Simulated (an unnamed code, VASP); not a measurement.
**TePd: VASP beside the unnamed code**

Contents of INCAR:

```
  PREC = Accurate
  ENCUT = 500
  EDIFF = 1E-6
  ISMEAR = -1
  SIGMA = 0.05
  LREAL = F
  LASPH = T
  NELM = 200
  ALGO = Normal
  ISIF = 2
  LWAVE = F
  LCHARG = F
  LMAXMIX = 4
  LDAU = T
  LDAUTYPE = 2
  LDAUL = 2 -1
  LDAUU = 2 0
  LDAUJ = 0 0
  LDAUPRINT = 1
  NBANDS = 15
  GGA_COMPAT = F
```

Contents of KPOINTS:

```
regular mesh
0
Gamma
  7 7 7
```

The input POSCAR:

```
TePd
1.0
    3.6310931200      0.0000000000      0.0000000000
    0.0000000000      3.6310931200      0.0000000000
    0.0000000000      0.0000000000      3.6310931200
Pd Te
1 1
Direct
    0.0000000000      0.0000000000      0.0000000000
    0.5000000000      0.5000000000      0.5000000000
```

The input input.yaml:

```yaml
crystal:
  lattice:
    - [3.63109312, 0.0, 0.0]
    - [0.0, 3.63109312, 0.0]
    - [0.0, 0.0, 3.63109312]
  atoms:
    - { symbol: Pd, position: [0.0, 0.0, 0.0] }
    - { symbol: Te, position: [0.5, 0.5, 0.5] }
hamiltonian:
  xc: lda
  pseudopotentials: { kind: paw }
  hubbard: { sites: [{ species: Pd, l: d, u_eff: 2.0 }] }
kpoints:
  mp_grid: { grid: [7, 7, 7] }
scf:
  occupations: { method: fermi_dirac, width: 0.05 }
  n_extra_bands: 6
output:
  forces: true
  stress: true
  eigenvalues: true
  dos: { projected: true, de: 0.05, nscf_kmesh: { grid: [11, 11, 11] } }
```

Alike in both runs: functional LDA; k mesh 7 × 7 × 7; occupations fermi-dirac, width 0.05 eV; no spin polarisation; Hubbard terms Pd d U = 2.0 eV.

|  | VASP | unnamed code |
| --- | --- | --- |
| version | VASP 6.6.1 | unnamed code |
| potentials or method | VASP PAW LDA potentials, release 64 (Pd, Te) | unnamed-code PAW |
| plane-wave cutoff (eV) | 500 | 420 |
| valence electrons in the cell | 16 | 34 |
| task | single point | projected density of states |

```csv
,VASP,unnamed code,unnamed code less VASP
gap on the k mesh at the Fermi level (eV),none,none,-
pressure (GPa),-16.9,-16.5,+0.42
```

LDA's correlation is that of Perdew and Zunger in VASP and of Perdew and Wang (1992) in the unnamed code. The programs project onto different local orbitals, so the same U acts differently, and such runs can settle in different states. A gap of «none» marks a metal or a gap that the smearing closes. VASP's potentials hold 16 valence electrons a cell and the unnamed code's 34, so a difference there can come from the potentials and not from the codes.

Neither program's run includes spin-orbit coupling.

Cost of the runs:

- unnamed code: 3.9 s of wall time on 2 threads of an Intel Xeon Platinum 8259CL (Skylake/Cascade Lake), started by `dft run input.yaml --threads 2 --pin off --max-ram 5632MiB --backend cpu --events-out ev --progress --plain --runs-dir out`.

Each run was timed once on a shared host, so it is rough. A run may also have computed things that aren't shown. The unnamed code was a development build.
